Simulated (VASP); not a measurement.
Crystal: KI.

```
K I
1.0
     0.00000    3.54457    3.54457
     3.54457    0.00000    3.54457
     3.54457    3.54457    0.00000
K I
1 1
Direct
  0.00000 0.00000 0.00000
  0.50000 0.50000 0.50000
```

Base run:

* Program: VASP 6.6.1
* Functional: r2SCAN
* Potentials or basis: VASP PAW PBE potentials, release 64 (K_sv, I)
* Cutoff: 550 eV
* k mesh: 4 × 4 × 4
* Occupations: gaussian, width 0.01 eV
* Spin: no spin polarisation

Its results: band gap on the k mesh 4.58 eV; pressure 0.0 GPa.

Q: After a change of settings the same cell gave: band gap on the k mesh 4.54 eV; pressure 0.6 GPa. Which change was it?
A. functional from r2SCAN to PBE; cutoff from 550 eV to 500 eV; k mesh from 4 × 4 × 4 to 6 × 6 × 6
B. functional from r2SCAN to PBE; cutoff from 550 eV to 500 eV
C. k mesh from 4 × 4 × 4 to 2 × 2 × 2
D. functional from r2SCAN to PBEsol; cutoff from 550 eV to 500 eV; k mesh from 4 × 4 × 4 to 2 × 2 × 2

A: C.

Caveats: some runs use coarse meshes; the PAW data sets were made with another functional, which shifts forces and pressure a little; spin-orbit coupling is left out, which moves the levels of the heavy elements.

Wall times with 2 atoms in the input: PBEsol single point, 8.3 s; PBE single point (2 runs), 13 to 20 s each; r2SCAN single point (2 runs), 34 to 62 s each. They ran on one MPI rank of Intel Xeon Platinum 8375C (Ice Lake). Launch command: `mpirun -np 1 vasp_std > vasp.out`. Each time covers all that its run computed. The hosts were shared with other jobs, which can slow a run.
